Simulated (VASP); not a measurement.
# SnTe (I4mm) in VASP: notebook

Runs on SnTe. Level: PBE. Tasks: single point.

All numbers are computed with VASP 6.6.1; they aren't measurements. Logs are shortened: lines on timing, memory, paths and dates and some standing lists are left out, and cuts for length are marked.

**1. The cell of the first run**

It takes space group I4mm (No. 107, tetragonal). Conventional cell: a = 4.421 Å, b = 4.421 Å, c = 6.252 Å, α = 90.00°, β = 90.00°, γ = 90.00°. Sn (site symmetry 4mm) has 6 Te at 2.95 to 3.30 Å within 3.9 Å. Within 3.9 Å of Te (site symmetry 4mm) lie 6 Sn at 2.95 to 3.30 Å.

**2. Single point, PBE (atoms displaced along a vibrational mode, the cell strained)**

Contents of INCAR:

```
SYSTEM = SnTe
PREC     = Accurate       ! precision mode
ENCUT    = 520            ! plane-wave cutoff, eV
EDIFF    = 1E-6           ! SCF threshold, eV
ISMEAR   = 0              ! smearing method
SIGMA    = 0.03           ! smearing width, eV
LREAL    = .FALSE.        ! projectors in reciprocal space
LASPH    = .TRUE.         ! aspherical terms in the spheres
NELM     = 80             ! most SCF steps
ALGO     = Normal         ! electronic algorithm
ISIF     = 2              ! what is computed and relaxed
LWAVE    = .FALSE.        ! write WAVECAR
LCHARG   = .TRUE.         ! write CHGCAR
GGA      = PE             ! functional
LELF     = .TRUE.         ! ELF
LVHAR    = .TRUE.       
NBANDS   = 17             ! bands
```

Contents of KPOINTS:

```
Automatic mesh
0
G
  10 10 10
  0 0 0
```

Contents of POSCAR:

```
SnTe
1.0
    0.0000000000      3.1260158730      3.1260158730
    3.1260158730      0.0000000000      3.1260158730
    3.1260158730      3.1260158730      0.0000000000
Sn Te
1 1
Direct
    0.0143473360     -0.0143473360     -0.0143473360
    0.4866522551      0.5133477449      0.5133477449
```

Potentials or basis: VASP PAW PBE potentials, release 64 (Sn_d, Te).

Run with:

```sh
cat potpaw_PBE.64/Sn_d/POTCAR potpaw_PBE.64/Te/POTCAR > POTCAR
mpirun -np 1 vasp_std > vasp.out
```

OUTCAR:

```text
SYSTEM = SnTe
   PREC = Accurate
   ENCUT = 520
   EDIFF = 1E-6
   ISMEAR = 0
   LREAL = .FALSE.
   LASPH = .TRUE.
   NELM = 80
   ISIF = 2
   GGA = PE

 ion  position               nearest neighbor table
   1  0.014  0.986  0.986-   2 2.95   2 3.13   2 3.13   2 3.13   2 3.13   2 3.30
   2  0.487  0.513  0.513-   1 2.95   1 3.13   1 3.13   1 3.13   1 3.13   1 3.30

  LATTYP: Found a face centered cubic cell.
 ALAT       =     6.2520317460

  Lattice vectors:

 A1 = (   0.0000000000,   3.1260158730,   3.1260158730)
 A2 = (   3.1260158730,   0.0000000000,   3.1260158730)
 A3 = (   3.1260158730,   3.1260158730,   0.0000000000)

Analysis of symmetry for initial positions (statically):
=====================================================================
 Subroutine PRICEL returns:
 Original cell was already a primitive cell.

 Routine SETGRP: Setting up the symmetry group for a
 face centered cubic supercell.

 Subroutine GETGRP returns: Found  8 space group operations
 (whereof  8 operations were pure point group operations)
 out of a pool of 48 trial point group operations.

The static configuration has the point symmetry C_4v.

Analysis of symmetry for dynamics (positions and initial velocities):
=====================================================================
 Subroutine PRICEL returns:
 Original cell was already a primitive cell.

 Routine SETGRP: Setting up the symmetry group for a
 face centered cubic supercell.

 Subroutine GETGRP returns: Found  8 space group operations
 (whereof  8 operations were pure point group operations)
 out of a pool of 48 trial point group operations.

The dynamic configuration has the point symmetry C_4v.

 Subroutine INISYM returns: Found  8 space group operations
 (whereof  8 operations are pure point group operations),
 and found     1 'primitive' translations

----------------------------------------------------------------------------------------

                                     Primitive cell

  volume of cell :      61.0947

  direct lattice vectors                    reciprocal lattice vectors
     0.000000000  3.126015873  3.126015873    -0.159948004  0.159948004  0.159948004
     3.126015873  0.000000000  3.126015873     0.159948004 -0.159948004  0.159948004
     3.126015873  3.126015873  0.000000000     0.159948004  0.159948004 -0.159948004

  length of vectors
     4.420854044  4.420854044  4.420854044     0.277038070  0.277038070  0.277038070

  position of ions in fractional coordinates (direct lattice)
     0.014347336  0.985652664  0.985652664
     0.486652255  0.513347745  0.513347745

  ion indices of the primitive-cell ions
   primitive index   ion index
                 1           1
                 2           2

----------------------------------------------------------------------------------------

 KPOINTS: Automatic mesh

Automatic generation of k-mesh.
 Grid dimensions read from file:
 generate k-points for:   10   10   10

 Generating k-lattice:

  Cartesian coordinates                     Fractional coordinates (reciprocal lattice)
    -0.015994800  0.015994800  0.015994800     0.100000000  0.000000000  0.000000000
     0.015994800 -0.015994800  0.015994800     0.000000000  0.100000000  0.000000000
     0.015994800  0.015994800 -0.015994800     0.000000000  0.000000000  0.100000000

  Length of vectors
     0.027703807  0.027703807  0.027703807

  Shift w.r.t. Gamma in fractional coordinates (k-lattice)
     0.000000000  0.000000000  0.000000000

 Subroutine IBZKPT returns following result:
 ===========================================

 Found    102 irreducible k-points:

 Following reciprocal coordinates:
            Coordinates               Weight
  0.000000  0.000000  0.000000      1.000000
  0.100000  0.000000  0.000000      8.000000
  0.200000  0.000000  0.000000      8.000000
  0.300000  0.000000  0.000000      8.000000
  0.400000  0.000000  0.000000      8.000000
  0.500000  0.000000  0.000000      4.000000
[... 16 lines left out ...]
 -0.100000  0.100000  0.000000      8.000000
  0.000000 -0.100000  0.100000      4.000000
 [... further k-points ...]
   k-points           NKPTS =    102   k-points in BZ     NKDIM =    102   number of bands    NBANDS=     17
   number of dos      NEDOS =    301   number of ions     NIONS =      2
   total plane-waves  NPLWV =  46656
   dimension x,y,z NGX =    36 NGY =   36 NGZ =   36
   dimension x,y,z NGXF=    72 NGYF=   72 NGZF=   72
   ions per type =               1   1
   NGX,Y,Z   is equivalent  to a cutoff of  13.54, 13.54, 13.54 a.u.
   NGXF,Y,Z  is equivalent  to a cutoff of  27.08, 27.08, 27.08 a.u.
 SYSTEM =  SnTe
   PREC   = accura    normal or accurate (medium, high low for compatibility)
   ISTART =      0    job   : 0-new  1-cont  2-samecut
   ICHARG =      2    charge: 1-file 2-atom 10-const
   ISPIN  =      1    spin polarized calculation?
   LNONCOLLINEAR =      F non collinear calculations
   LSORBIT =      F    spin-orbit coupling
   LASPH  =      T    aspherical Exc in radial PAW
   ENCUT  =  520.0 eV  38.22 Ry    6.18 a.u.   8.22  8.22  8.22*2*pi/ulx,y,z
   NELM   =     80;   NELMIN=  2; NELMDL= -5     # of ELM steps
   EDIFF  = 0.1E-05   stopping-criterion for ELM
   LREAL  =      F    real-space projection
   EDIFFG = 0.1E-04   stopping-criterion for IOM
   NSW    =      0    number of steps for IOM
   IBRION =     -1    ionic relax: 0-MD 1-quasi-New 2-CG
   NFREE  =      0    steps in history (QN), initial steepest desc. (CG)
   ISIF   =      2    stress and relaxation
   ISYM   =      2    0-nonsym 1-usesym 2-fastsym
   POTIM  = 0.5000    time-step for ionic-motion
   TEBEG  =    0.0;   TEEND  =   0.0 temperature during run
   PSTRESS=    0.0 pullay stress
   NELECT =      20.0000    total number of electrons
   NUPDOWN=      -1.0000    fix difference up-down
   EMIN   =  10.00;   EMAX   =-10.00  energy-range for DOS
   EFERMI =   0.00;   METHOD = LEGACY
   ISMEAR =     0;   SIGMA  =   0.03  broadening in eV -4-tet -1-fermi 0-gaus
   EFERMI_NEDOS =   21; number of points for ismear=-14 and -15
   IALGO  =     38    algorithm
   IMIX   =      4    mixing-type and parameters
     AMIX     =   0.40;   BMIX     =  1.00
     AMIX_MAG =   1.60;   BMIX_MAG =  1.00
  volume/ion in A,a.u.               =      30.55       206.14
  Fermi-wavevector in a.u.,A,eV,Ry     =   1.128280  2.132141 17.320439  1.273016
  Thomas-Fermi vector in A             =   2.264970
   LORBIT       =      0    0 simple, 1 ext, 2 COOP (PROOUT), +10 PAW based schemes
   GGA     = PE    functional components
   LHFCALC =     F    Hartree Fock is set to
   AEXX    =    0.0000 exact exchange contribution
   IVDW    =     0    specifies the selected vdW correction
   LEPSILON=     F    determine dielectric tensor
   LRPA    =     F    only Hartree local field effects (RPA)
 non-spin polarized calculation
 Gauss-broadening in eV      SIGMA  =   0.03
  energy-cutoff  :      520.00
  volume of cell :       61.09
 maximum number of plane-waves:      1676
 NGX is ok and might be reduce to    36

 number of electron      19.9999997 magnetization

 Free energy of the ion-electron system (eV)
  ---------------------------------------------------
  ext. energy  EPLUGINS =         0.00000000
  ---------------------------------------------------
  free energy    TOTEN  =        -7.50301835 eV

  energy without entropy =       -7.50301835  energy(sigma->0) =       -7.50301835

 E-fermi :   7.2642     XC(G=0):  -9.5945

 val. band max:        7.0970062106   @ k =   0.5000   0.0000   0.0000
 cond. band min:       7.5799932859   @ k =   0.5000   0.0000   0.0000
 fundamental gap:      0.4829870753
 Fermi energy:         7.2641672936

 k-point     1 :       0.0000    0.0000    0.0000
  band No.  band energies     occupation
      1     -14.6287      2.00000
      2     -14.6255      2.00000
      3     -14.6218      2.00000
      4     -14.6165      2.00000
      5     -14.6165      2.00000
      6      -5.7573      2.00000
[... 9 lines left out ...]
     16      12.1776      0.00000
     17      13.9947      0.00000

 k-point     2 :       0.1000    0.0000    0.0000
  band No.  band energies     occupation
      1     -14.6291      2.00000
      2     -14.6261      2.00000
      3     -14.6213      2.00000
      4     -14.6162      2.00000
      5     -14.6159      2.00000
      6      -5.6699      2.00000
[... 9 lines left out ...]
     16      12.2789      0.00000
     17      14.7108      0.00000

 k-point     3 :       0.2000    0.0000    0.0000
  band No.  band energies     occupation
      1     -14.6303      2.00000
      2     -14.6276      2.00000
      3     -14.6201      2.00000
      4     -14.6151      2.00000
      5     -14.6141      2.00000
      6      -5.4170      2.00000
[... 9 lines left out ...]
     16      12.7889      0.00000
     17      16.2241      0.00000

 k-point     4 :       0.3000    0.0000    0.0000
  band No.  band energies     occupation
      1     -14.6321      2.00000
      2     -14.6297      2.00000
      3     -14.6187      2.00000
      4     -14.6133      2.00000
      5     -14.6117      2.00000
      6      -5.0353      2.00000
[... 9 lines left out ...]
     16      13.6981      0.00000
     17      18.0754      0.00000
[... 343 lines left out ...]
      1     -14.6320      2.00000
      2     -14.6279      2.00000
      3     -14.6176      2.00000
      4     -14.6152      2.00000
      5     -14.6136      2.00000
      6      -5.2312      2.00000
[... 9 lines left out ...]
     16      14.1496      0.00000
     17      15.5968      0.00000

 k-point    23 :      -0.1000    0.1000    0.0000
  band No.  band energies     occupation
      1     -14.6296      2.00000
      2     -14.6270      2.00000
      3     -14.6211      2.00000
      4     -14.6157      2.00000
      5     -14.6143      2.00000
      6      -5.5269      2.00000
[... 9 lines left out ...]
     16      13.0346      0.00000
     17      14.6746      0.00000

 k-point    24 :       0.0000   -0.1000    0.1000
  band No.  band energies     occupation
      1     -14.6305      2.00000
      2     -14.6263      2.00000
      3     -14.6195      2.00000
      4     -14.6162      2.00000
      5     -14.6153      2.00000
      6      -5.5280      2.00000
[... 9 lines left out ...]
     16      13.0641      0.00000
     17      14.6967      0.00000

 [... further k-points ...]
[... 5 lines left out ...]
  --------------------------------------------------------------------------------------
  -------------------------------------------------------------------------------------
  Total        1.7797994      1.3742203      1.3742203     -0.0000000     -0.0000000      0.0000000
  in kB       46.6743309     36.0382264     36.0382264     -0.0000000     -0.0000000      0.0000000
  external PRESSURE =      39.5835946 kB  Pullay stress =       0.0000000 kB

 VOLUME and BASIS-vectors are now :
 -----------------------------------------------------------------------------
  energy-cutoff  :      520.00
  volume of cell :       61.09
      direct lattice vectors                 reciprocal lattice vectors
     0.000000000  3.126015873  3.126015873    -0.159948004  0.159948004  0.159948004
     3.126015873  0.000000000  3.126015873     0.159948004 -0.159948004  0.159948004
     3.126015873  3.126015873  0.000000000     0.159948004  0.159948004 -0.159948004

 POSITION                                       TOTAL-FORCE (eV/Angst)
 -----------------------------------------------------------------------------------
      6.16233      3.12602      3.12602         0.206740      0.000000      0.000000
      3.20947      3.12602      3.12602        -0.206740      0.000000      0.000000
 -----------------------------------------------------------------------------------
    total drift:                               -0.000521     -0.000000     -0.000000

  FREE ENERGIE OF THE ION-ELECTRON SYSTEM (eV)
  ---------------------------------------------------
  free  energy   TOTEN  =        -7.5030183519 eV

  energy  without entropy=       -7.5030183519  energy(sigma->0) =       -7.50301835
```

Run time: 39 s. Hardware: 1 thread of Intel Xeon 6975P-C (Granite Rapids), shared host; peak memory 0.27 GiB.

What came out:

| Item | Value |
| --- | --- |
| Free energy | -7.5030 eV |
| Pressure | 4.0 GPa |
| Largest force | 0.207 eV/Å |
| Band gap on the k mesh | 0.48 eV |

Forces in eV/Å, atoms in the order of the input:
```
Sn   0.207  0.000  0.000
Te  -0.207  0.000  0.000
```

Stress tensor (GPa, compression positive):
```
4.67 0.00 0.00
0.00 3.60 0.00
0.00 0.00 3.60
```

Caveat: the cell differs from its parent crystal (atoms displaced along a vibrational mode, the cell strained); the cell stands under pressure; semilocal functionals underestimate gaps, and a narrow one can read as zero; spin-orbit coupling is left out, which moves the levels of the heavy elements. A k mesh can miss the band edges.

**3. Single point, PBE (atoms displaced along a vibrational mode, the cell strained)**

Contents of INCAR:

```
SYSTEM = SnTe
PREC = Accurate ; ENCUT = 520
EDIFF = 1E-7 ; ISMEAR = 0
SIGMA = 0.03 ; LREAL = .FALSE.
LASPH = .TRUE. ; NELM = 80
ALGO = Normal ; ISIF = 2
LWAVE = .FALSE. ; LCHARG = .FALSE.
GGA = PE ; NBANDS = 17
```

Contents of KPOINTS:

```
regular mesh
0
G
  10 10 10
  0 0 0
```

Contents of POSCAR:

```
SnTe
1.0
    0.0000000000      3.1526270851      3.1526270851
    3.1526270851      0.0000000000      3.1526270851
    3.1526270851      3.1526270851      0.0000000000
Sn Te
1 1
Direct
    0.0143473360     -0.0143473360     -0.0143473360
    0.4866522551      0.5133477449      0.5133477449
```

Potentials or basis: VASP PAW PBE potentials, release 64 (Sn_d, Te).

Run with:

```sh
cat potpaw_PBE.64/Sn_d/POTCAR potpaw_PBE.64/Te/POTCAR > POTCAR
mpirun -np 1 vasp_std > vasp.out
```

It took 45 s on 1 thread of Intel Xeon 6975P-C (Granite Rapids), shared host; peak memory 0.27 GiB.

Results (log left out):

```yaml
Free_energy: -7.5355 eV
Pressure: 2.6 GPa
Largest_force: 0.155 eV/Å
Band_gap_on_the_k_mesh: 0.47 eV
```

Forces in eV/Å, atoms in the order of the input:
```
Sn   0.155  0.000  0.000
Te  -0.155  0.000  0.000
```

Stress tensor (GPa, compression positive):
```
3.26 0.00 0.00
0.00 2.28 0.00
0.00 0.00 2.28
```

Levels at points of the mesh, in eV from the valence-band top:
```csv
k point,band 6,band 7,band 8,band 9,band 10,band 11,band 12,band 13,band 14,band 15
"(0.00, 0.00, 0.00)",-12.65,-4.49,-2.04,-1.94,-1.94,3.31,3.31,3.59,4.94,5.12
"(0.50, 0.00, 0.00)",-11.39,-8.14,-1.78,-1.65,0.00,0.46,0.57,0.74,7.85,8.98
"(0.50, 0.50, 0.00)",-11.09,-6.29,-5.39,-3.55,-3.53,2.19,5.18,5.24,6.54,9.16
"(0.00, 0.50, 0.50)",-11.05,-6.61,-5.08,-3.57,-3.57,2.36,5.11,5.11,6.64,9.18
```

Caveat: the cell differs from its parent crystal (atoms displaced along a vibrational mode, the cell strained); semilocal functionals underestimate gaps, and a narrow one can read as zero; spin-orbit coupling is left out, which moves the levels of the heavy elements.
